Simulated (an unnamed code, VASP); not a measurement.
**Two plane-wave programs on PtSe2**

```
Pt Se
1.0
     3.72400    0.00000    0.00000
    -1.86200    3.22508    0.00000
     0.00000    0.00000    5.06200
Pt Se
1 2
Direct
  0.00000 0.00000 0.00000
  0.33333 0.66667 0.25000
  0.66667 0.33333 0.75000
```

Alike in both runs: task relaxation of cell and atoms; functional PBE; k mesh 6 × 6 × 4; occupations gaussian, width 0.1 eV; no spin polarisation.

|  | VASP | unnamed code |
| --- | --- | --- |
| version | VASP 6.6.1 | unnamed code |
| potentials or method | VASP PAW PBE potentials, release 64 (Pt, Se), cutoff 600 eV | scalar-relativistic, plane waves, PAW |
| valence electrons in the cell | 22 | 50 |

The unnamed code gave:

```
gap on the k mesh at the Fermi level, each at its own relaxed structure (eV) : 0.58
relaxed volume (Å³/atom)                                                     : 23.50
relaxed length of the cell vector where the two differ most in proportion (Å)              : 5.733
```

Question: Estimate VASP's values.

Answer: gap on the k mesh at the Fermi level, each at its own relaxed structure (eV): 0.91; relaxed volume (Å³/atom): 24.40; relaxed length of the cell vector where the two differ most in proportion (Å): 6.009.

One of these differences is far larger than is usual between the two programs; its cause wasn't traced. VASP's potentials hold 22 valence electrons a cell and the unnamed code's 50, so a difference there can come from the potentials and not from the codes.

Neither program's run includes spin-orbit coupling. Noted on VASP's run: the volume moved by over 15 %.

How long it took:

- unnamed code: 22 s of wall time on 1 thread of an Arm Neoverse V1, started by `dft run input.yaml --threads 1 --pin off --max-ram 2560MiB --backend cpu --events-out ev --progress --plain --runs-dir out`.

Each time is that of a single run on a shared host, so it is rough. The unnamed code's time covers its whole relaxation, of 8 steps. The unnamed code was a development build.
